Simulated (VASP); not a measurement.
# MgS (Imm2) in VASP: single point with LDA

Aim: the single point of MgS with LDA.

Everything below comes from runs of VASP 6.6.1. Logs are shortened: lines on timing, memory, paths and dates and some standing lists are left out, and cuts for length are marked.

## (1) The cell of the first run

It takes space group Imm2 (No. 44, orthorhombic). The conventional cell has a = 3.812 Å, b = 4.110 Å, c = 5.391 Å, α = 90.00°, β = 90.00°, γ = 90.00°. Within 3.2 Å of Mg (site symmetry mm2) lie 4 S at 2.39 to 2.41 Å. Within 3.2 Å of S (site symmetry mm2) lie 4 Mg at 2.39 to 2.41 Å.

## (2) Single point, LDA

The input, INCAR:

```
PREC = Accurate ; ENCUT = 600
EDIFF = 1E-6 ; ISMEAR = 0
SIGMA = 0.02 ; LREAL = F
LASPH = T ; NELM = 120
ALGO = Normal ; ISIF = 2
LWAVE = F ; LCHARG = T
LELF = T ; LVHAR = T
NBANDS = 16 ; GGA_COMPAT = F
```

The input, KPOINTS:

```
Automatic mesh
0
Gamma
  6 4 6
```

The input, POSCAR:

```
MgS
1.0
    3.8123438916      0.0000000000      0.0000000000
    0.0000000000      5.3914684214      0.0000000000
    0.0000000000      0.0000000000      4.1097374430
Mg S
2 2
Direct
    0.0000000000     -0.0085800463      0.0000000000
    0.5000000000      0.4914199537      0.5000000000
    0.5000000000      0.2585800463      0.0000000000
    0.0000000000      0.7585800463      0.5000000000
```

Potentials or basis: VASP PAW LDA potentials, release 64 (Mg, S).

The run is started by

```bash
$ cat potpaw_LDA.64/Mg/POTCAR potpaw_LDA.64/S/POTCAR > POTCAR
$ mpirun -np 1 vasp_std > vasp.out
```

OUTCAR:

```text
PREC = Accurate
   ENCUT = 600
   EDIFF = 1E-6
   ISMEAR = 0
   LREAL = F
   LASPH = T
   NELM = 120
   ISIF = 2

 ion  position               nearest neighbor table
   1  0.000  0.991  0.000-   3 2.39   3 2.39   4 2.41   4 2.41
   2  0.500  0.491  0.500-   4 2.39   4 2.39   3 2.41   3 2.41
   3  0.500  0.259  0.000-   1 2.39   1 2.39   2 2.41   2 2.41
   4  0.000  0.759  0.500-   2 2.39   2 2.39   1 2.41   1 2.41

  LATTYP: Found a simple orthorhombic cell.
 ALAT       =     3.8123438916
 B/A-ratio  =     1.0780080601
 C/A-ratio  =     1.4142135586

  Lattice vectors:

 A1 = (  -3.8123438916,   0.0000000000,   0.0000000000)
 A2 = (   0.0000000000,   0.0000000000,   4.1097374430)
 A3 = (   0.0000000000,   5.3914684214,   0.0000000000)

Analysis of symmetry for initial positions (statically):
=====================================================================
 Subroutine PRICEL returns following result:

  LATTYP: Found a body centered orthorhombic cell.
 ALAT       =     3.8123438916
 B/A-ratio  =     1.0780080601
 C/A-ratio  =     1.4142135586

  Lattice vectors:

 A1 = (   1.9061719458,   2.6957342107,   2.0548687215)
 A2 = (  -1.9061719458,   2.6957342107,  -2.0548687215)
 A3 = (  -1.9061719458,  -2.6957342107,   2.0548687215)

   2 primitive cells build up your supercell.

 Routine SETGRP: Setting up the symmetry group for a
 simple orthorhombic supercell.

 Subroutine GETGRP returns: Found  4 space group operations
 (whereof  4 operations were pure point group operations)
 out of a pool of  8 trial point group operations.

The static configuration has the point symmetry C_2v.

Analysis of symmetry for dynamics (positions and initial velocities):
=====================================================================
 Subroutine PRICEL returns following result:

  LATTYP: Found a body centered orthorhombic cell.
 ALAT       =     3.8123438916
 B/A-ratio  =     1.0780080601
 C/A-ratio  =     1.4142135586

  Lattice vectors:

 A1 = (   1.9061719458,   2.6957342107,   2.0548687215)
 A2 = (  -1.9061719458,   2.6957342107,  -2.0548687215)
 A3 = (  -1.9061719458,  -2.6957342107,   2.0548687215)

   2 primitive cells build up your supercell.

 Routine SETGRP: Setting up the symmetry group for a
 simple orthorhombic supercell.

 Subroutine GETGRP returns: Found  4 space group operations
 (whereof  4 operations were pure point group operations)
 out of a pool of  8 trial point group operations.

The dynamic configuration has the point symmetry C_2v.

 Subroutine INISYM returns: Found  4 space group operations
 (whereof  4 operations are pure point group operations),
 and found     2 'primitive' translations

----------------------------------------------------------------------------------------

                                     Primitive cell

  volume of cell :      42.2360

  direct lattice vectors                    reciprocal lattice vectors
     1.906171946  2.695734211  2.054868721     0.000000000  0.185478226  0.243324547
    -1.906171946  2.695734211 -2.054868721    -0.262305822  0.185478226  0.000000000
    -1.906171946 -2.695734211  2.054868722    -0.262305822  0.000000000  0.243324547

  length of vectors
     3.888825000  3.888825000  3.888825000     0.305955891  0.321257711  0.357786500

  position of ions in fractional coordinates (direct lattice)
     0.991419954  0.991419954  0.000000000
     0.258580046  0.758580046  0.500000000

  ion indices of the primitive-cell ions
   primitive index   ion index
                 1           1
                 2           4

----------------------------------------------------------------------------------------

 KPOINTS: Automatic mesh

Automatic generation of k-mesh.
 Grid dimensions read from file:
 generate k-points for:    6    4    6

 Generating k-lattice:

  Cartesian coordinates                     Fractional coordinates (reciprocal lattice)
     0.043717637  0.000000000  0.000000000     0.166666667  0.000000000  0.000000000
     0.000000000  0.046369557  0.000000000     0.000000000  0.250000000  0.000000000
     0.000000000  0.000000000  0.040554091     0.000000000  0.000000000  0.166666667

  Length of vectors
     0.043717637  0.046369557  0.040554091

  Shift w.r.t. Gamma in fractional coordinates (k-lattice)
     0.000000000  0.000000000  0.000000000

 Subroutine IBZKPT returns following result:
 ===========================================

 Found     48 irreducible k-points:

 Following reciprocal coordinates:
            Coordinates               Weight
  0.000000  0.000000  0.000000      1.000000
  0.166667  0.000000  0.000000      2.000000
  0.333333  0.000000  0.000000      2.000000
  0.500000  0.000000  0.000000      1.000000
  0.000000  0.250000  0.000000      2.000000
  0.166667  0.250000  0.000000      4.000000
[... 16 lines left out ...]
  0.333333  0.500000  0.166667      4.000000
  0.500000  0.500000  0.166667      2.000000
 [... further k-points ...]
   k-points           NKPTS =     48   k-points in BZ     NKDIM =     48   number of bands    NBANDS=     16
   number of dos      NEDOS =    301   number of ions     NIONS =      4
   total plane-waves  NPLWV =  51840
   dimension x,y,z NGX =    30 NGY =   48 NGZ =   36
   dimension x,y,z NGXF=    60 NGYF=   96 NGZF=   72
   ions per type =               2   2
   NGX,Y,Z   is equivalent  to a cutoff of  13.08, 14.80, 14.56 a.u.
   NGXF,Y,Z  is equivalent  to a cutoff of  26.16, 29.60, 29.13 a.u.
 SYSTEM =  unknown system
   PREC   = accura    normal or accurate (medium, high low for compatibility)
   ISTART =      0    job   : 0-new  1-cont  2-samecut
   ICHARG =      2    charge: 1-file 2-atom 10-const
   ISPIN  =      1    spin polarized calculation?
   LNONCOLLINEAR =      F non collinear calculations
   LSORBIT =      F    spin-orbit coupling
   LASPH  =      T    aspherical Exc in radial PAW
   ENCUT  =  600.0 eV  44.10 Ry    6.64 a.u.   7.61 10.77  8.21*2*pi/ulx,y,z
   NELM   =    120;   NELMIN=  2; NELMDL= -5     # of ELM steps
   EDIFF  = 0.1E-05   stopping-criterion for ELM
   LREAL  =      F    real-space projection
   EDIFFG = 0.1E-04   stopping-criterion for IOM
   NSW    =      0    number of steps for IOM
   IBRION =     -1    ionic relax: 0-MD 1-quasi-New 2-CG
   NFREE  =      0    steps in history (QN), initial steepest desc. (CG)
   ISIF   =      2    stress and relaxation
   ISYM   =      2    0-nonsym 1-usesym 2-fastsym
   POTIM  = 0.5000    time-step for ionic-motion
   TEBEG  =    0.0;   TEEND  =   0.0 temperature during run
   PSTRESS=    0.0 pullay stress
   NELECT =      16.0000    total number of electrons
   NUPDOWN=      -1.0000    fix difference up-down
   EMIN   =  10.00;   EMAX   =-10.00  energy-range for DOS
   EFERMI =   0.00;   METHOD = LEGACY
   ISMEAR =     0;   SIGMA  =   0.02  broadening in eV -4-tet -1-fermi 0-gaus
   EFERMI_NEDOS =   21; number of points for ismear=-14 and -15
   IALGO  =     38    algorithm
   IMIX   =      4    mixing-type and parameters
     AMIX     =   0.40;   BMIX     =  1.00
     AMIX_MAG =   1.60;   BMIX_MAG =  1.00
  volume/ion in A,a.u.               =      21.12       142.51
  Fermi-wavevector in a.u.,A,eV,Ry     =   0.940179  1.776680 12.026680  0.883936
  Thomas-Fermi vector in A             =   2.067565
   LORBIT       =      0    0 simple, 1 ext, 2 COOP (PROOUT), +10 PAW based schemes
   GGA     = CA    functional components
   LHFCALC =     F    Hartree Fock is set to
   AEXX    =    0.0000 exact exchange contribution
   IVDW    =     0    specifies the selected vdW correction
   LEPSILON=     F    determine dielectric tensor
   LRPA    =     F    only Hartree local field effects (RPA)
 non-spin polarized calculation
 Gauss-broadening in eV      SIGMA  =   0.02
  energy-cutoff  :      600.00
  volume of cell :       84.47
 maximum number of plane-waves:      2844
   NGX = 15   NGY = 21   NGZ = 17

 number of electron      15.9999998 magnetization

 Free energy of the ion-electron system (eV)
  ---------------------------------------------------
  ext. energy  EPLUGINS =         0.00000000
  ---------------------------------------------------
  free energy    TOTEN  =       -18.72999098 eV

  energy without entropy =      -18.72999098  energy(sigma->0) =      -18.72999098

 E-fermi :   1.7341     XC(G=0):  -9.0411

 val. band max:        1.6074678814   @ k =   0.0000   0.0000   0.0000
 cond. band min:       4.7973644635   @ k =   0.0000   0.0000   0.0000
 fundamental gap:      3.1898965821
 Fermi energy:         1.7341159954

 k-point     1 :       0.0000    0.0000    0.0000
  band No.  band energies     occupation
      1     -10.1079      2.00000
      2      -8.9811      2.00000
      3      -1.5923      2.00000
      4      -0.2236      2.00000
      5       0.4806      2.00000
      6       1.1395      2.00000
[... 8 lines left out ...]
     15      11.9933      0.00000
     16      12.5691      0.00000

 k-point     2 :       0.1667    0.0000    0.0000
  band No.  band energies     occupation
      1      -9.9757      2.00000
      2      -8.9715      2.00000
      3      -1.4074      2.00000
      4      -0.1557      2.00000
      5      -0.0911      2.00000
      6       0.7467      2.00000
[... 8 lines left out ...]
     15      10.9120      0.00000
     16      12.1063      0.00000

 k-point     3 :       0.3333    0.0000    0.0000
  band No.  band energies     occupation
      1      -9.6345      2.00000
      2      -9.0173      2.00000
      3      -1.1473      2.00000
      4      -0.7440      2.00000
      5      -0.5190      2.00000
      6       0.2604      2.00000
[... 8 lines left out ...]
     15      10.1189      0.00000
     16      10.5645      0.00000
[... 362 lines left out ...]
 k-point    23 :       0.3333    0.5000    0.1667
  band No.  band energies     occupation
      1      -9.2698      2.00000
      2      -9.2698      2.00000
      3      -1.5118      2.00000
      4      -1.5118      2.00000
      5       0.0322      2.00000
      6       0.0322      2.00000
[... 8 lines left out ...]
     15      10.1563      0.00000
     16      10.1563      0.00000

 k-point    24 :       0.5000    0.5000    0.1667
  band No.  band energies     occupation
      1      -9.1719      2.00000
      2      -9.1719      2.00000
      3      -1.8484      2.00000
      4      -1.8484      2.00000
      5       0.2448      2.00000
      6       0.2448      2.00000
[... 8 lines left out ...]
     15      10.4652      0.00000
     16      10.4652      0.00000

 [... further k-points ...]

------------------------ aborting loop because EDIFF is reached ----------------------------------------

  FORCE on cell =-STRESS in cart. coord.  units (eV):
  Direction    XX          YY          ZZ          XY          YZ          ZX
  --------------------------------------------------------------------------------------
  -------------------------------------------------------------------------------------
  Total        1.9093103      1.0160119     -0.1652471      0.0000000      0.0000000      0.0000000
  in kB       36.2137821     19.2706418     -3.1342326      0.0000000      0.0000000      0.0000000
  external PRESSURE =      17.4500638 kB  Pullay stress =       0.0000000 kB

 VOLUME and BASIS-vectors are now :
 -----------------------------------------------------------------------------
  energy-cutoff  :      600.00
  volume of cell :       84.47
      direct lattice vectors                 reciprocal lattice vectors
     3.812343892  0.000000000  0.000000000     0.262305822  0.000000000  0.000000000
     0.000000000  5.391468421  0.000000000     0.000000000  0.185478226  0.000000000
     0.000000000  0.000000000  4.109737443     0.000000000  0.000000000  0.243324547

 POSITION                                       TOTAL-FORCE (eV/Angst)
 -----------------------------------------------------------------------------------
      0.00000      5.34521      0.00000        -0.000000     -0.003377      0.000000
      1.90617      2.64948      2.05487        -0.000000     -0.003377      0.000000
      1.90617      1.39413      0.00000         0.000000      0.003377      0.000000
      0.00000      4.08986      2.05487        -0.000000      0.003377      0.000000
 -----------------------------------------------------------------------------------
    total drift:                                0.000000     -0.000104      0.000001

  FREE ENERGIE OF THE ION-ELECTRON SYSTEM (eV)
  ---------------------------------------------------
  free  energy   TOTEN  =       -18.7299909847 eV

  energy  without entropy=      -18.7299909847  energy(sigma->0) =      -18.72999098
```

Wall time 79 s (1 thread of Intel Xeon 8481C, shared host); peak memory 0.22 GiB.

Results:

```
Free energy            : -18.7300 eV
Pressure               : 1.7 GPa
Largest force          : 0.003 eV/Å
Band gap on the k mesh : 3.19 eV
```

Forces in eV/Å, atoms in the order of the input:
```
Mg   0.000 -0.003  0.000
Mg   0.000 -0.003  0.000
S    0.000  0.003  0.000
S    0.000  0.003  0.000
```

Stress tensor (GPa, compression positive):
```
 3.62  0.00  0.00
 0.00  1.93  0.00
 0.00  0.00 -0.31
```
